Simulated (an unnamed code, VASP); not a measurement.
W2Cl in VASP and in the unnamed code

```xyz
3
Lattice="1.5877 0.9167 6.1790 -1.5877 0.9167 6.1790 0.0000 -1.8334 6.1790" Properties=species:S:1:pos:R:3 pbc="T T T"
W     0.0000    0.0000   14.6008
W     0.0000    0.0000    3.9363
Cl    0.0000    0.0000    0.0000
```

Alike in both runs: functional PBE; k mesh 18 × 18 × 18; occupations gaussian, width 0.1 eV; no spin polarisation.

The unnamed code relaxed the structure, and its values are those at the end. VASP's run is a single point on that final structure, the one shown.

```csv
,VASP,unnamed code
version,VASP 6.6.1,unnamed code
potentials or method,"VASP PAW PBE potentials, release 64 (W_sv, Cl)","scalar-relativistic, plane waves, PAW"
plane-wave cutoff (eV),520,420
valence electrons in the cell,35,35
```

VASP gave:

- gap on the k mesh at the Fermi level (eV): none
- pressure (GPa): 0.5
- rms of the force components (eV/Å): 0.032

Problem. Which values does the unnamed code return?

Solution. gap on the k mesh at the Fermi level (eV): none; pressure (GPa): 0.0; rms of the force components (eV/Å): 0.000.

A gap of «none» marks a metal or a gap that the smearing closes.

Spin-orbit coupling is off throughout.

Cost of the runs:

|  | VASP | unnamed code |
| --- | --- | --- |
| wall time | not given | 53 s |
| run on | 1 core | 1 thread |
| processor | virtual AMD Turin | AMD EPYC 9R45 (Zen 5) |
| launch command | `mpirun -np 1 vasp_std > vasp.out` | `dft run input.yaml --threads 1 --pin off --max-ram 2560MiB --backend cpu --events-out ev --progress --plain --runs-dir out` |

Each run was timed once on a host shared with other jobs, which can slow it. The unnamed code's time covers its whole relaxation, of 5 steps. The unnamed code was a development build. These times show the scale of the cost.
